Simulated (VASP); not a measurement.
Input of a VASP 6.6.1 run:

Contents of INCAR:

```
  PREC = Accurate
  ENCUT = 520
  EDIFF = 1E-6
  ISMEAR = -1
  SIGMA = 0.05
  LREAL = F
  LASPH = T
  NELM = 60
  ALGO = Normal
  ISIF = 2
  LWAVE = F
  LCHARG = F
  GGA = PE
  NBANDS = 32
```

KPOINTS

```
regular mesh
0
Gamma
  4 4 4
```

File POSCAR:

```
Bi2Se3
1.0
    2.0715000000      1.1959810826      9.5453333333
   -2.0715000000      1.1959810826      9.5453333333
    0.0000000000     -2.3919621653      9.5453333333
Bi Se
2 3
Direct
    0.5992000000      0.5992000000      0.5992000000
    0.4008000000      0.4008000000      0.4008000000
    0.7883000000      0.7883000000      0.7883000000
    0.2117000000      0.2117000000      0.2117000000
    0.0000000000      0.0000000000      0.0000000000
```

Potentials or basis: VASP PAW PBE potentials, release 64 (Bi_d, Se).

Command:

```bash
$ cat potpaw_PBE.64/Bi_d/POTCAR potpaw_PBE.64/Se/POTCAR > POTCAR
$ mpirun -np 1 vasp_std > vasp.out
```

Problem. Estimate the pressure.

Solution. 2.4 GPa.

Problem. Predict the band gap on the k mesh.

Solution. 0.23 eV.

Problem. What does it give for the largest force?

Solution. 0.197 eV/Å.

Forces on the atoms (eV/Å):
```
Bi   0.000  0.000  0.197
Bi   0.000  0.000 -0.197
Se   0.000  0.000  0.161
Se   0.000  0.000 -0.161
Se   0.000  0.000  0.000
```

Caveat: the k points lie up to 0.44 Å⁻¹ apart; spin-orbit coupling is left out, which moves the levels of the heavy elements. A k mesh can miss the band edges.

Time and hardware: the PBE single point behind this (5 atoms in its input) took 5.1 min of wall time on one MPI rank of AMD EPYC 9R45 (Zen 5). The host was shared with other jobs, which can slow a run.
